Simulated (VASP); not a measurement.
A run of VASP 6.6.1:

Contents of INCAR:

```
SYSTEM = BaF2
PREC = Accurate ; ENCUT = 1350
EDIFF = 1E-6 ; ISMEAR = -1
SIGMA = 0.1 ; LREAL = .FALSE.
LASPH = .TRUE. ; NELM = 120
ALGO = Normal ; ISIF = 2
LWAVE = .FALSE. ; LCHARG = .TRUE.
GGA = PS ; LELF = .TRUE.
LVHAR = .TRUE. ; NBANDS = 19
GGA_COMPAT = .FALSE.
```

File KPOINTS:

```
regular mesh
0
G
  10 10 10
  0 0 0
```

POSCAR

```
BaF2
1.0
    3.0689010630      3.0689010630      0.0000000000
   -3.0689010630      3.0689010630      0.0000000000
    0.0000000000      3.0689010630      3.0689010630
Ba F
1 2
Direct
    0.0000000000      0.0000000000      0.0000000000
    0.2500000000      0.7500000000      0.5000000000
    0.7500000000      0.2500000000      0.5000000000
```

Potentials or basis: VASP PAW PBE potentials, release 64 (Ba_sv, F_h).

Command:

```bash
$ cat potpaw_PBE.64/Ba_sv/POTCAR potpaw_PBE.64/F_h/POTCAR > POTCAR
$ mpirun -np 1 vasp_std > vasp.out
```

Hardware: 1 thread of AMD EPYC 7R13 Processor (Zen 3), with other jobs on the host.

**Question.** Estimate the wall time of this run.

**Answer.** It took 3 min on 1 thread of AMD EPYC 7R13 Processor (Zen 3), with other jobs on the host, peak memory 0.49 GiB. Counts: scf iterations 13, k points 47.
